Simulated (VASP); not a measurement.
# MoSeS (r.bp) in VASP: single point with PBEsol

Aim: the single point of MoSeS (r.bp) with PBEsol.

Program: VASP 6.6.1. These are calculated values, not measurements. Logs are shortened: lines on timing, memory, paths and dates and some standing lists are left out, and cuts for length are marked.

**1. The cell of the first run**

The cell holds a slab with vacuum, 3 atoms: a = 3.203 Å, b = 3.203 Å, c = 24.540 Å, α = 90.00°, β = 90.00°, γ = 120.00°.

**2. Single point, PBEsol**

The input, INCAR:

```
SYSTEM = MoSeS
ALGO = Normal ; DIPOL = 0.5 0.5 0.627
EDIFF = 1E-6 ; ENCUT = 400
GGA = PS ; GGA_COMPAT = .False.
IDIPOL = 3 ; ISIF = 2
ISMEAR = 0 ; LASPH = .True.
LCHARG = .False. ; LDIPOL = .True.
LREAL = .False. ; LWAVE = .False.
NBANDS = 20 ; NELM = 120
NELMDL = -8 ; PREC = Accurate
SIGMA = 0.04
```

The input, KPOINTS:

```
k-points
0
Gamma
  12 12 1
  0 0 0
```

The input, POSCAR:

```
MoSeS
1.0
    3.2033500027      0.0000000000      0.0000000000
   -1.6016750014      2.7741824796      0.0000000000
    0.0000000000      0.0000000000     24.5400000000
S Mo Se
1 1 1
Direct
    0.0000000000      0.0000000000      0.5623838705
    0.3333333333      0.6666666667      0.6248516137
    0.0000000000      0.0000000000      0.6942154794
```

Potentials or basis: VASP PAW PBE potentials, release 64 (S, Mo_sv, Se).

Run with:

```bash
> cat potpaw_PBE.64/S/POTCAR potpaw_PBE.64/Mo_sv/POTCAR potpaw_PBE.64/Se/POTCAR > POTCAR
> mpirun -np 1 vasp_std > vasp.out
```

OUTCAR:

```text
SYSTEM = MoSeS
   EDIFF = 1E-6
   ENCUT = 400
   GGA = PS
   ISIF = 2
   ISMEAR = 0
   LASPH = .True.
   LREAL = .False.
   NELM = 120
   NELMDL = -8
   PREC = Accurate

 ion  position               nearest neighbor table
   1  0.000  0.000  0.562-   2 2.40   2 2.40   2 2.40
   2  0.333  0.667  0.625-   1 2.40   1 2.40   1 2.40   3 2.51   3 2.51   3 2.51
   3  0.000  0.000  0.694-   2 2.51   2 2.51   2 2.51

  LATTYP: Found a hexagonal cell.
 ALAT       =     3.2033500027
 C/A-ratio  =     7.6607301666

  Lattice vectors:

 A1 = (   3.2033500027,   0.0000000000,   0.0000000000)
 A2 = (  -1.6016750014,   2.7741824796,   0.0000000000)
 A3 = (   0.0000000000,   0.0000000000,  24.5400000000)

Analysis of symmetry for initial positions (statically):
=====================================================================
 Subroutine PRICEL returns:
 Original cell was already a primitive cell.

 Routine SETGRP: Setting up the symmetry group for a
 hexagonal supercell.

 Subroutine GETGRP returns: Found  6 space group operations
 (whereof  6 operations were pure point group operations)
 out of a pool of 24 trial point group operations.

The static configuration has the point symmetry C_3v.

Analysis of symmetry for dynamics (positions and initial velocities):
=====================================================================
 Subroutine PRICEL returns:
 Original cell was already a primitive cell.

 Routine SETGRP: Setting up the symmetry group for a
 hexagonal supercell.

 Subroutine GETGRP returns: Found  6 space group operations
 (whereof  6 operations were pure point group operations)
 out of a pool of 24 trial point group operations.

The dynamic configuration has the point symmetry C_3v.

 Subroutine INISYM returns: Found  6 space group operations
 (whereof  6 operations are pure point group operations),
 and found     1 'primitive' translations

----------------------------------------------------------------------------------------

                                     Primitive cell

  volume of cell :     218.0791

  direct lattice vectors                    reciprocal lattice vectors
     3.203350003  0.000000000  0.000000000     0.312173193  0.180233277  0.000000000
    -1.601675001  2.774182480  0.000000000     0.000000000  0.360466555  0.000000000
     0.000000000  0.000000000 24.540000000     0.000000000  0.000000000  0.040749796

  length of vectors
     3.203350003  3.203350003 24.540000000     0.360466555  0.360466555  0.040749796

  position of ions in fractional coordinates (direct lattice)
     0.000000000  0.000000000  0.562383870
     0.333333333  0.666666667  0.624851614
     0.000000000  0.000000000  0.694215479

  ion indices of the primitive-cell ions
   primitive index   ion index
                 1           1
                 2           2
                 3           3

----------------------------------------------------------------------------------------

 KPOINTS: k-points

Automatic generation of k-mesh.
 Grid dimensions read from file:
 generate k-points for:   12   12    1

 Generating k-lattice:

  Cartesian coordinates                     Fractional coordinates (reciprocal lattice)
     0.026014433  0.015019440  0.000000000     0.083333333  0.000000000  0.000000000
     0.000000000  0.030038880  0.000000000     0.000000000  0.083333333  0.000000000
     0.000000000  0.000000000  0.040749796     0.000000000  0.000000000  1.000000000

  Length of vectors
     0.030038880  0.030038880  0.040749796

  Shift w.r.t. Gamma in fractional coordinates (k-lattice)
     0.000000000  0.000000000  0.000000000

 Subroutine IBZKPT returns following result:
 ===========================================

 Found     19 irreducible k-points:

 Following reciprocal coordinates:
            Coordinates               Weight
  0.000000  0.000000  0.000000      1.000000
  0.083333  0.000000  0.000000      6.000000
  0.166667  0.000000  0.000000      6.000000
  0.250000  0.000000  0.000000      6.000000
  0.333333  0.000000  0.000000      6.000000
  0.416667  0.000000  0.000000      6.000000
[... 11 lines left out ...]
  0.333333  0.250000  0.000000     12.000000
  0.333333  0.333333  0.000000      2.000000
   k-points           NKPTS =     19   k-points in BZ     NKDIM =     19   number of bands    NBANDS=     20
   number of dos      NEDOS =    301   number of ions     NIONS =      3
   total plane-waves  NPLWV =  92160
   dimension x,y,z NGX =    24 NGY =   24 NGZ =  160
   dimension x,y,z NGXF=    48 NGYF=   48 NGZF=  320
   ions per type =               1   1   1
   NGX,Y,Z   is equivalent  to a cutoff of  12.46, 12.46, 10.84 a.u.
   NGXF,Y,Z  is equivalent  to a cutoff of  24.91, 24.91, 21.68 a.u.
 SYSTEM =  MoSeS
   PREC   = accura    normal or accurate (medium, high low for compatibility)
   ISTART =      0    job   : 0-new  1-cont  2-samecut
   ICHARG =      2    charge: 1-file 2-atom 10-const
   ISPIN  =      1    spin polarized calculation?
   LNONCOLLINEAR =      F non collinear calculations
   LSORBIT =      F    spin-orbit coupling
   LASPH  =      T    aspherical Exc in radial PAW
   ENCUT  =  400.0 eV  29.40 Ry    5.42 a.u.   5.22  5.22 40.02*2*pi/ulx,y,z
   NELM   =    120;   NELMIN=  2; NELMDL= -8     # of ELM steps
   EDIFF  = 0.1E-05   stopping-criterion for ELM
   LREAL  =      F    real-space projection
   EDIFFG = 0.1E-04   stopping-criterion for IOM
   NSW    =      0    number of steps for IOM
   IBRION =     -1    ionic relax: 0-MD 1-quasi-New 2-CG
   NFREE  =      0    steps in history (QN), initial steepest desc. (CG)
   ISIF   =      2    stress and relaxation
   ISYM   =      2    0-nonsym 1-usesym 2-fastsym
   POTIM  = 0.5000    time-step for ionic-motion
   TEBEG  =    0.0;   TEEND  =   0.0 temperature during run
   PSTRESS=    0.0 pullay stress
   NELECT =      26.0000    total number of electrons
   NUPDOWN=      -1.0000    fix difference up-down
   EMIN   =  10.00;   EMAX   =-10.00  energy-range for DOS
   EFERMI =   0.00;   METHOD = LEGACY
   ISMEAR =     0;   SIGMA  =   0.04  broadening in eV -4-tet -1-fermi 0-gaus
   EFERMI_NEDOS =   21; number of points for ismear=-14 and -15
   IALGO  =     38    algorithm
   IMIX   =      4    mixing-type and parameters
     AMIX     =   0.40;   BMIX     =  1.00
     AMIX_MAG =   1.60;   BMIX_MAG =  1.00
  volume/ion in A,a.u.               =      72.69       490.56
  Fermi-wavevector in a.u.,A,eV,Ry     =   0.805739  1.522627  8.833121  0.649216
  Thomas-Fermi vector in A             =   1.914041
   LORBIT       =      0    0 simple, 1 ext, 2 COOP (PROOUT), +10 PAW based schemes
   GGA     = PS    functional components
   LHFCALC =     F    Hartree Fock is set to
   AEXX    =    0.0000 exact exchange contribution
   IVDW    =     0    specifies the selected vdW correction
   LEPSILON=     F    determine dielectric tensor
   LRPA    =     F    only Hartree local field effects (RPA)
 non-spin polarized calculation
 Gauss-broadening in eV      SIGMA  =   0.04
  energy-cutoff  :      400.00
  volume of cell :      218.08
 maximum number of plane-waves:      4004
 NGX is ok and might be reduce to    24
   NGX = 11   NGY = 11   NGZ = 81

 dipolmoment           0.000000      0.000000      0.000017 electrons x Angstroem

 number of electron      26.0000003 magnetization

 dipolmoment           0.000000      0.000000     -0.034521 electrons x Angstroem

 Free energy of the ion-electron system (eV)
  ---------------------------------------------------
  ext. energy  EPLUGINS =         0.00000000
  ---------------------------------------------------
  free energy    TOTEN  =       -22.47964432 eV

  energy without entropy =      -22.47964432  energy(sigma->0) =      -22.47964432

 E-fermi :  -2.1555     XC(G=0):  -3.2430

 val. band max:       -2.5321835886   @ k =   0.3333   0.3333   0.0000
 cond. band min:      -0.8195275082   @ k =   0.3333   0.3333   0.0000
 fundamental gap:      1.7126560804
 Fermi energy:        -2.1555077253

 k-point     1 :       0.0000    0.0000    0.0000
  band No.  band energies     occupation
      1     -63.2006      2.00000
      2     -37.4170      2.00000
      3     -37.1738      2.00000
      4     -37.1738      2.00000
      5     -16.8911      2.00000
      6     -15.5348      2.00000
[... 12 lines left out ...]
     19       3.1056      0.00000
     20       3.1357      0.00000

 k-point     2 :       0.0833    0.0000    0.0000
  band No.  band energies     occupation
      1     -63.1983      2.00000
      2     -37.4121      2.00000
      3     -37.1982      2.00000
      4     -37.1793      2.00000
      5     -16.7870      2.00000
      6     -15.4828      2.00000
[... 12 lines left out ...]
     19       3.2712      0.00000
     20       3.2931      0.00000

 k-point     3 :       0.1667    0.0000    0.0000
  band No.  band energies     occupation
      1     -63.1919      2.00000
      2     -37.3988      2.00000
      3     -37.2641      2.00000
      4     -37.1945      2.00000
      5     -16.4891      2.00000
      6     -15.3348      2.00000
[... 12 lines left out ...]
     19       3.6702      0.00000
     20       3.7110      0.00000

 k-point     4 :       0.2500    0.0000    0.0000
  band No.  band energies     occupation
      1     -63.1831      2.00000
      2     -37.3804      2.00000
      3     -37.3529      2.00000
      4     -37.2151      2.00000
      5     -16.0423      2.00000
      6     -15.1159      2.00000
[... 12 lines left out ...]
     19       4.2681      0.00000
     20       4.3519      0.00000

 k-point     5 :       0.3333    0.0000    0.0000
  band No.  band energies     occupation
      1     -63.1743      2.00000
      2     -37.4406      2.00000
      3     -37.3620      2.00000
      4     -37.2355      2.00000
      5     -15.5319      2.00000
      6     -14.8716      2.00000
[... 12 lines left out ...]
     19       4.8863      0.00000
     20       5.0842      0.00000

 k-point     6 :       0.4167    0.0000    0.0000
  band No.  band energies     occupation
      1     -63.1679      2.00000
      2     -37.5039      2.00000
      3     -37.3486      2.00000
      4     -37.2505      2.00000
      5     -15.1009      2.00000
      6     -14.6675      2.00000
[... 12 lines left out ...]
     19       4.9451      0.00000
     20       5.1397      0.00000

 k-point     7 :       0.5000    0.0000    0.0000
  band No.  band energies     occupation
      1     -63.1655      2.00000
      2     -37.5270      2.00000
      3     -37.3436      2.00000
      4     -37.2559      2.00000
      5     -14.9286      2.00000
      6     -14.5828      2.00000
[... 12 lines left out ...]
     19       5.1446      0.00000
     20       5.3898      0.00000
[... 162 lines left out ...]
 k-point    15 :       0.3333    0.1667    0.0000
  band No.  band energies     occupation
      1     -63.1655      2.00000
      2     -37.4828      2.00000
      3     -37.3436      2.00000
      4     -37.3014      2.00000
      5     -14.9527      2.00000
      6     -14.5767      2.00000
[... 12 lines left out ...]
     19       5.5912      0.00000
     20       6.1345      0.00000

 k-point    16 :       0.4167    0.1667    0.0000
  band No.  band energies     occupation
      1     -63.1635      2.00000
      2     -37.4981      2.00000
      3     -37.3394      2.00000
      4     -37.3110      2.00000
      5     -14.8029      2.00000
      6     -14.4969      2.00000
[... 12 lines left out ...]
     19       6.1100      0.00000
     20       6.5936      0.00000

 k-point    17 :       0.2500    0.2500    0.0000
  band No.  band energies     occupation
      1     -63.1655      2.00000
      2     -37.4620      2.00000
      3     -37.3437      2.00000
      4     -37.3227      2.00000
      5     -14.9607      2.00000
      6     -14.5744      2.00000
[... 12 lines left out ...]
     19       5.5494      0.00000
     20       5.9482      0.00000

 k-point    18 :       0.3333    0.2500    0.0000
  band No.  band energies     occupation
      1     -63.1623      2.00000
      2     -37.4663      2.00000
      3     -37.3579      2.00000
      4     -37.3369      2.00000
      5     -14.7300      2.00000
      6     -14.4452      2.00000
[... 12 lines left out ...]
     19       5.3985      0.00000
     20       6.5249      0.00000

 k-point    19 :       0.3333    0.3333    0.0000
  band No.  band energies     occupation
      1     -63.1611      2.00000
      2     -37.4399      2.00000
      3     -37.3991      2.00000
      4     -37.3345      2.00000
      5     -14.6481      2.00000
      6     -14.3923      2.00000
[... 12 lines left out ...]
     19       4.6266      0.00000
     20       6.9024      0.00000

------------------------ aborting loop because EDIFF is reached ----------------------------------------

 vacuum level on the upper side and lower side of the slab       (xc-potential included)        -0.350         0.335

  FORCE on cell =-STRESS in cart. coord.  units (eV):
  Direction    XX          YY          ZZ          XY          YZ          ZX
  --------------------------------------------------------------------------------------
  -------------------------------------------------------------------------------------
  Total       -0.1806583     -0.1806583     -0.4081793      0.0000000      0.0000000     -0.0000000
  in kB       -1.3272553     -1.3272553     -2.9988002      0.0000000      0.0000000     -0.0000000
  external PRESSURE =      -1.8844370 kB  Pullay stress =       0.0000000 kB

 VOLUME and BASIS-vectors are now :
 -----------------------------------------------------------------------------
  energy-cutoff  :      400.00
  volume of cell :      218.08
      direct lattice vectors                 reciprocal lattice vectors
     3.203350003  0.000000000  0.000000000     0.312173193  0.180233277  0.000000000
    -1.601675001  2.774182480  0.000000000     0.000000000  0.360466555  0.000000000
     0.000000000  0.000000000 24.540000000     0.000000000  0.000000000  0.040749796

 POSITION                                       TOTAL-FORCE (eV/Angst)
 -----------------------------------------------------------------------------------
      0.00000      0.00000     13.80090        -0.000000      0.000000      0.144140
     -0.00000      1.84945     15.33386         0.000000     -0.000000     -0.101544
      0.00000      0.00000     17.03605        -0.000000     -0.000000     -0.042596
 -----------------------------------------------------------------------------------
    total drift:                                0.000000     -0.000000      0.000518

  FREE ENERGIE OF THE ION-ELECTRON SYSTEM (eV)
  ---------------------------------------------------
  free  energy   TOTEN  =       -22.4796443209 eV

  energy  without entropy=      -22.4796443209  energy(sigma->0) =      -22.47964432

 vacuum level on the upper side and lower side of the slab         2.765         3.468
```

Run time: 1.9 min. Hardware: 1 thread of Intel Xeon 6975P-C, shared host; peak memory 0.3 GiB.

Results:

```yaml
Free_energy: -22.4796 eV
Largest_force: 0.144 eV/Å
Band_gap_on_the_k_mesh: 1.71 eV, direct
```

Forces in eV/Å, atoms in the order of the input:
```
S    0.000  0.000  0.144
Mo   0.000  0.000 -0.102
Se   0.000  0.000 -0.043
```

Caveat: the PAW data sets were made with another functional, which shifts forces and pressure a little.
